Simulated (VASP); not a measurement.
# BP in VASP: a series of runs

BP is run at these levels: PBE; tasks: single point.

Program: VASP 6.6.1. These are calculated values, not measurements. Logs are shortened: lines on timing, memory, paths and dates and some standing lists are left out, and cuts for length are marked.

## (1) The cell of the first run

The cell holds a slab with vacuum, 2 atoms: a = 3.345 Å, b = 3.345 Å, c = 28.000 Å, α = 90.00°, β = 90.00°, γ = 120.00°.

## (2) Single point, PBE

The input, INCAR:

```
SYSTEM = BP
PREC = Accurate
ENCUT = 420
EDIFF = 1E-6
ISMEAR = 0
SIGMA = 0.02
LREAL = .False.
LASPH = .True.
NELM = 120
ALGO = Normal
ISIF = 2
LWAVE = .False.
LCHARG = .False.
LDIPOL = .True.
IDIPOL = 3
DIPOL = 0.5 0.5 0.500
GGA = PE
NBANDS = 11
GGA_COMPAT = .False.
NELMDL = -8
```

The input, KPOINTS:

```
Automatic mesh
0
Gamma
  12 12 1
  0 0 0
```

The input, POSCAR:

```
BP
1.0
    3.3450000000      0.0000000000      0.0000000000
   -1.6725000000      2.8968549757      0.0000000000
    0.0000000000      0.0000000000     28.0000000000
B P
1 1
Direct
    0.3333333333      0.6666666667      0.5153035714
    0.6666666667      0.3333333333      0.4846964286
```

Potentials or basis: VASP PAW PBE potentials, release 64 (B, P).

On the command line:

```
cat potpaw_PBE.64/B/POTCAR potpaw_PBE.64/P/POTCAR > POTCAR
mpirun -np 1 vasp_std > vasp.out
```

OUTCAR:

```text
SYSTEM = BP
   PREC = Accurate
   ENCUT = 420
   EDIFF = 1E-6
   ISMEAR = 0
   LREAL = .False.
   LASPH = .True.
   NELM = 120
   ISIF = 2
   GGA = PE
   NELMDL = -8

 ion  position               nearest neighbor table
   1  0.333  0.667  0.515-   2 2.11   2 2.11   2 2.11
   2  0.667  0.333  0.485-   1 2.11   1 2.11   1 2.11

  LATTYP: Found a hexagonal cell.
 ALAT       =     3.3450000000
 C/A-ratio  =     8.3707025411

  Lattice vectors:

 A1 = (   3.3450000000,   0.0000000000,   0.0000000000)
 A2 = (  -1.6725000000,   2.8968549757,   0.0000000000)
 A3 = (   0.0000000000,   0.0000000000,  28.0000000000)

Analysis of symmetry for initial positions (statically):
=====================================================================
 Subroutine PRICEL returns:
 Original cell was already a primitive cell.

 Routine SETGRP: Setting up the symmetry group for a
 hexagonal supercell.

 Subroutine GETGRP returns: Found  6 space group operations
 (whereof  6 operations were pure point group operations)
 out of a pool of 24 trial point group operations.

The static configuration has the point symmetry C_3v.

Analysis of symmetry for dynamics (positions and initial velocities):
=====================================================================
 Subroutine PRICEL returns:
 Original cell was already a primitive cell.

 Routine SETGRP: Setting up the symmetry group for a
 hexagonal supercell.

 Subroutine GETGRP returns: Found  6 space group operations
 (whereof  6 operations were pure point group operations)
 out of a pool of 24 trial point group operations.

The dynamic configuration has the point symmetry C_3v.

 Subroutine INISYM returns: Found  6 space group operations
 (whereof  6 operations are pure point group operations),
 and found     1 'primitive' translations

----------------------------------------------------------------------------------------

                                     Primitive cell

  volume of cell :     271.3194

  direct lattice vectors                    reciprocal lattice vectors
     3.345000000  0.000000000  0.000000000     0.298953662  0.172600977  0.000000000
    -1.672500000  2.896854976  0.000000000     0.000000000  0.345201955  0.000000000
     0.000000000  0.000000000 28.000000000     0.000000000  0.000000000  0.035714286

  length of vectors
     3.345000000  3.345000000 28.000000000     0.345201955  0.345201955  0.035714286

  position of ions in fractional coordinates (direct lattice)
     0.333333333  0.666666667  0.515303571
     0.666666667  0.333333333  0.484696429

  ion indices of the primitive-cell ions
   primitive index   ion index
                 1           1
                 2           2

----------------------------------------------------------------------------------------

 KPOINTS: Automatic mesh

Automatic generation of k-mesh.
 Grid dimensions read from file:
 generate k-points for:   12   12    1

 Generating k-lattice:

  Cartesian coordinates                     Fractional coordinates (reciprocal lattice)
     0.024912805  0.014383415  0.000000000     0.083333333  0.000000000  0.000000000
     0.000000000  0.028766830  0.000000000     0.000000000  0.083333333  0.000000000
     0.000000000  0.000000000  0.035714286     0.000000000  0.000000000  1.000000000

  Length of vectors
     0.028766830  0.028766830  0.035714286

  Shift w.r.t. Gamma in fractional coordinates (k-lattice)
     0.000000000  0.000000000  0.000000000

 Subroutine IBZKPT returns following result:
 ===========================================

 Found     19 irreducible k-points:

 Following reciprocal coordinates:
            Coordinates               Weight
  0.000000  0.000000  0.000000      1.000000
  0.083333  0.000000  0.000000      6.000000
  0.166667  0.000000  0.000000      6.000000
  0.250000  0.000000  0.000000      6.000000
  0.333333  0.000000  0.000000      6.000000
  0.416667  0.000000  0.000000      6.000000
[... 11 lines left out ...]
  0.333333  0.250000  0.000000     12.000000
  0.333333  0.333333  0.000000      2.000000
   k-points           NKPTS =     19   k-points in BZ     NKDIM =     19   number of bands    NBANDS=     11
   number of dos      NEDOS =    301   number of ions     NIONS =      2
   total plane-waves  NPLWV = 110592
   dimension x,y,z NGX =    24 NGY =   24 NGZ =  192
   dimension x,y,z NGXF=    48 NGYF=   48 NGZF=  384
   ions per type =               1   1
   NGX,Y,Z   is equivalent  to a cutoff of  11.93, 11.93, 11.40 a.u.
   NGXF,Y,Z  is equivalent  to a cutoff of  23.86, 23.86, 22.80 a.u.
 SYSTEM =  BP
   PREC   = accura    normal or accurate (medium, high low for compatibility)
   ISTART =      0    job   : 0-new  1-cont  2-samecut
   ICHARG =      2    charge: 1-file 2-atom 10-const
   ISPIN  =      1    spin polarized calculation?
   LNONCOLLINEAR =      F non collinear calculations
   LSORBIT =      F    spin-orbit coupling
   LASPH  =      T    aspherical Exc in radial PAW
   ENCUT  =  420.0 eV  30.87 Ry    5.56 a.u.   5.59  5.59 46.79*2*pi/ulx,y,z
   NELM   =    120;   NELMIN=  2; NELMDL= -8     # of ELM steps
   EDIFF  = 0.1E-05   stopping-criterion for ELM
   LREAL  =      F    real-space projection
   EDIFFG = 0.1E-04   stopping-criterion for IOM
   NSW    =      0    number of steps for IOM
   IBRION =     -1    ionic relax: 0-MD 1-quasi-New 2-CG
   NFREE  =      0    steps in history (QN), initial steepest desc. (CG)
   ISIF   =      2    stress and relaxation
   ISYM   =      2    0-nonsym 1-usesym 2-fastsym
   POTIM  = 0.5000    time-step for ionic-motion
   TEBEG  =    0.0;   TEEND  =   0.0 temperature during run
   PSTRESS=    0.0 pullay stress
   NELECT =       8.0000    total number of electrons
   NUPDOWN=      -1.0000    fix difference up-down
   EMIN   =  10.00;   EMAX   =-10.00  energy-range for DOS
   EFERMI =   0.00;   METHOD = LEGACY
   ISMEAR =     0;   SIGMA  =   0.02  broadening in eV -4-tet -1-fermi 0-gaus
   EFERMI_NEDOS =   21; number of points for ismear=-14 and -15
   IALGO  =     38    algorithm
   IMIX   =      4    mixing-type and parameters
     AMIX     =   0.40;   BMIX     =  1.00
     AMIX_MAG =   1.60;   BMIX_MAG =  1.00
  volume/ion in A,a.u.               =     135.66       915.48
  Fermi-wavevector in a.u.,A,eV,Ry     =   0.505760  0.955748  3.480278  0.255793
  Thomas-Fermi vector in A             =   1.516443
   LORBIT       =      0    0 simple, 1 ext, 2 COOP (PROOUT), +10 PAW based schemes
   GGA     = PE    functional components
   LHFCALC =     F    Hartree Fock is set to
   AEXX    =    0.0000 exact exchange contribution
   IVDW    =     0    specifies the selected vdW correction
   LEPSILON=     F    determine dielectric tensor
   LRPA    =     F    only Hartree local field effects (RPA)
 non-spin polarized calculation
 Gauss-broadening in eV      SIGMA  =   0.02
  energy-cutoff  :      420.00
  volume of cell :      271.32
 maximum number of plane-waves:      5385
 NGX is ok and might be reduce to    24
   NGX = 11   NGY = 11   NGZ = 93

 dipolmoment           0.000000      0.000000      0.006665 electrons x Angstroem

 number of electron       8.0000001 magnetization

 dipolmoment           0.000000      0.000000     -0.020522 electrons x Angstroem

 Free energy of the ion-electron system (eV)
  ---------------------------------------------------
  ext. energy  EPLUGINS =         0.00000000
  ---------------------------------------------------
  free energy    TOTEN  =       -10.39456538 eV

  energy without entropy =      -10.39456538  energy(sigma->0) =      -10.39456538

 E-fermi :  -3.4016     XC(G=0):  -1.5962

 val. band max:       -3.5102673967   @ k =   0.0000   0.0000   0.0000
 cond. band min:      -3.2903070342   @ k =   0.3333   0.3333   0.0000
 fundamental gap:      0.2199603626
 Fermi energy:        -3.4015550598

 k-point     1 :       0.0000    0.0000    0.0000
  band No.  band energies     occupation
      1     -15.8010      2.00000
      2      -7.8143      2.00000
      3      -3.5103      2.00000
      4      -3.5103      2.00000
      5      -2.2656      0.00000
      6       0.7292      0.00000
      7       0.9208      0.00000
      8       1.0780      0.00000
      9       1.1128      0.00000
     10       1.1128      0.00000
     11       1.3538      0.00000

 k-point     2 :       0.0833    0.0000    0.0000
  band No.  band energies     occupation
      1     -15.7020      2.00000
      2      -7.7306      2.00000
      3      -4.1732      2.00000
      4      -3.7110      2.00000
      5      -2.2067      0.00000
      6       0.7972      0.00000
      7       0.8604      0.00000
      8       1.1287      0.00000
      9       1.4089      0.00000
     10       1.4094      0.00000
     11       1.6436      0.00000

 k-point     3 :       0.1667    0.0000    0.0000
  band No.  band energies     occupation
      1     -15.4084      2.00000
      2      -7.5112      2.00000
      3      -5.5145      2.00000
      4      -4.1658      2.00000
      5      -2.0738      0.00000
      6       0.3655      0.00000
      7       1.2206      0.00000
      8       1.4840      0.00000
      9       1.7217      0.00000
     10       2.0201      0.00000
     11       2.0904      0.00000
[... 197 lines left out ...]
 k-point    18 :       0.3333    0.2500    0.0000
  band No.  band energies     occupation
      1     -12.9234      2.00000
      2     -10.1382      2.00000
      3      -7.5855      2.00000
      4      -4.8285      2.00000
      5      -3.1384      0.00000
      6       0.8124      0.00000
      7       3.0709      0.00000
      8       3.7189      0.00000
      9       4.8745      0.00000
     10       5.3435      0.00000
     11       5.5840      0.00000

 k-point    19 :       0.3333    0.3333    0.0000
  band No.  band energies     occupation
      1     -12.7099      2.00000
      2     -10.2471      2.00000
      3      -7.9355      2.00000
      4      -4.5872      2.00000
      5      -3.2903      0.00000
      6       0.5759      0.00000
      7       3.6716      0.00000
      8       4.2727      0.00000
      9       5.4071      0.00000
     10       5.4099      0.00000
     11       5.8693      0.00000

------------------------ aborting loop because EDIFF is reached ----------------------------------------

 vacuum level on the upper side and lower side of the slab       (xc-potential included)        -0.198         0.178

  FORCE on cell =-STRESS in cart. coord.  units (eV):
  Direction    XX          YY          ZZ          XY          YZ          ZX
  --------------------------------------------------------------------------------------
  -------------------------------------------------------------------------------------
  Total       -3.4872361     -3.4872361     -4.0068811      0.0000000      0.0000000      0.0000000
  in kB      -20.5925925    -20.5925925    -23.6611652      0.0000000      0.0000000      0.0000000
  external PRESSURE =     -21.6154501 kB  Pullay stress =       0.0000000 kB

 VOLUME and BASIS-vectors are now :
 -----------------------------------------------------------------------------
  energy-cutoff  :      420.00
  volume of cell :      271.32
      direct lattice vectors                 reciprocal lattice vectors
     3.345000000  0.000000000  0.000000000     0.298953662  0.172600977  0.000000000
    -1.672500000  2.896854976  0.000000000     0.000000000  0.345201955  0.000000000
     0.000000000  0.000000000 28.000000000     0.000000000  0.000000000  0.035714286

 POSITION                                       TOTAL-FORCE (eV/Angst)
 -----------------------------------------------------------------------------------
     -0.00000      1.93124     14.42850         0.000000      0.000000     -4.671022
      1.67250      0.96562     13.57150        -0.000000     -0.000000      4.671022
 -----------------------------------------------------------------------------------
    total drift:                                0.000000      0.000000      0.000018

  FREE ENERGIE OF THE ION-ELECTRON SYSTEM (eV)
  ---------------------------------------------------
  free  energy   TOTEN  =       -10.3945653804 eV

  energy  without entropy=      -10.3945653804  energy(sigma->0) =      -10.39456538

 vacuum level on the upper side and lower side of the slab         0.827         1.211
```

It took 90 s on 1 thread of Intel Xeon 8481C, shared host; peak memory 0.32 GiB.

What came out:

```yaml
Free_energy: -10.3946 eV
Largest_force: 4.671 eV/Å
Band_gap_on_the_k_mesh: 0.22 eV (least direct gap 1.24 eV)
```

Forces in eV/Å, atoms in the order of the input:
```
B    0.000  0.000 -4.671
P    0.000  0.000  4.671
```

Levels at points of the mesh, in eV from the valence-band top:
```csv
k point,band 1,band 2,band 3,band 4,band 5,band 6,band 7,band 8,band 9
"(0.00, 0.00, 0.00)",-12.29,-4.30,0.00,0.00,1.24,4.24,4.43,4.59,4.62
"(0.50, 0.00, 0.00)",-9.77,-6.93,-1.89,-1.79,0.29,3.21,5.56,6.85,7.49
```

Caveat: semilocal functionals underestimate gaps, and a narrow one can read as zero.

## (3) Single point, PBE

This run uses another cell than the first one.

The input, INCAR:

```
SYSTEM = BP
ALGO = Normal
DIPOL = 0.5 0.5 0.500
EDIFF = 1E-6
ENCUT = 420
GGA = PE
GGA_COMPAT = .False.
IDIPOL = 3
ISIF = 2
ISMEAR = 0
LASPH = .True.
LCHARG = .False.
LDIPOL = .True.
LREAL = .False.
LWAVE = .False.
NBANDS = 11
NELM = 120
NELMDL = -8
PREC = Accurate
SIGMA = 0.02
```

The input, KPOINTS:

```
k-points
0
Gamma
  12 12 1
  0 0 0
```

The input, POSCAR:

```
BP
1.0
    3.4070000000      0.0000000000      0.0000000000
   -1.7035000000      2.9505485507      0.0000000000
    0.0000000000      0.0000000000     28.0000000000
B P
1 1
Direct
    0.3333333333      0.6666666667      0.5127500000
    0.6666666667      0.3333333333      0.4872500000
```

Potentials or basis: VASP PAW PBE potentials, release 64 (B, P).

On the command line:

```
cat potpaw_PBE.64/B/POTCAR potpaw_PBE.64/P/POTCAR > POTCAR
mpirun -np 1 vasp_std > vasp.out
```

It took 68 s on 1 thread of Intel Xeon 8481C, shared host; peak memory 0.33 GiB.

The run converged. Its results:

| Property | Result |
| --- | --- |
| Free energy | -10.8256 eV |
| Largest force | 3.481 eV/Å |
| Band gap on the k mesh | 1.01 eV (least direct gap 1.30 eV) |

Forces in eV/Å, atoms in the order of the input:
```
B    0.000  0.000 -3.481
P    0.000  0.000  3.481
```

Levels at points of the mesh, in eV from the valence-band top:
```csv
k point,band 1,band 2,band 3,band 4,band 5,band 6,band 7,band 8
"(0.00, 0.00, 0.00)",-11.73,-3.36,0.00,0.00,2.49,4.36,4.95,4.95
"(0.50, 0.00, 0.00)",-9.37,-6.52,-1.77,-0.98,1.18,3.41,6.75,7.85
```

## (4) Single point, PBE

This run uses another cell than the first one.

The input, INCAR:

```
SYSTEM = BP
ALGO = Normal ; DIPOL = 0.5 0.5 0.500
EDIFF = 1E-6 ; ENCUT = 420
GGA = PE ; GGA_COMPAT = .False.
IDIPOL = 3 ; ISIF = 2
ISMEAR = 0 ; LASPH = .True.
LCHARG = .False. ; LDIPOL = .True.
LREAL = .False. ; LWAVE = .False.
NBANDS = 11 ; NELM = 120
NELMDL = -8 ; PREC = Accurate
SIGMA = 0.02
```

KPOINTS is that of step 3.

The input, POSCAR:

```
BP
1.0
    3.4070000000      0.0000000000      0.0000000000
   -1.7035000000      2.9505485507      0.0000000000
    0.0000000000      0.0000000000     28.0000000000
B P
1 1
Direct
    0.3333333333      0.6666666667      0.5101964286
    0.6666666667      0.3333333333      0.4898035714
```

On the command line:

```
cat potpaw_PBE.64/B/POTCAR potpaw_PBE.64/P/POTCAR > POTCAR
mpirun -np 1 vasp_std > vasp.out
```

Wall time 1.9 min (1 thread of Intel Xeon 8481C, shared host); peak memory 0.33 GiB.

The run converged. Its results:

```
Free energy            : -11.2494 eV
Largest force          : 2.468 eV/Å
Band gap on the k mesh : 1.28 eV
```

Forces on the atoms (eV/Å):
```
B    0.000  0.000 -2.468
P    0.000  0.000  2.468
```

Levels at points of the mesh, in eV from the valence-band top:
```tsv
k point	band 1	band 2	band 3	band 4	band 5	band 6	band 7	band 8
(0.00, 0.00, 0.00)	-11.87	-3.11	-0.34	-0.34	3.15	4.29	4.95	4.95
(0.50, 0.00, 0.00)	-9.52	-6.70	-2.09	-0.70	1.54	3.28	7.44	8.50
```

## (5) The runs side by side

| cell | gap on the mesh (eV) | largest force (eV/Å) |
| --- | --- | --- |
| a = 3.345, b = 3.345, c = 28.000 Å, angles 90.0, 90.0, 120.0°, 2 atoms, atomic positions A | 0.22 | 4.67 |
| a = 3.407, b = 3.407, c = 28.000 Å, angles 90.0, 90.0, 120.0°, 2 atoms, atomic positions B | 1.01 | 3.48 |
| a = 3.407, b = 3.407, c = 28.000 Å, angles 90.0, 90.0, 120.0°, 2 atoms, atomic positions C | 1.28 | 2.47 |

Alike in all rows: task single point; level PBE; potentials or basis VASP PAW PBE potentials, release 64 (B, P); no spin polarisation; k mesh 12 × 12 × 1; cutoff (eV) 420; smearing gaussian 0.02 eV.

Caveats: semilocal functionals underestimate gaps, and a narrow one can read as zero (at least some runs).

Absolute energies hang on the potentials; compare differences alone.
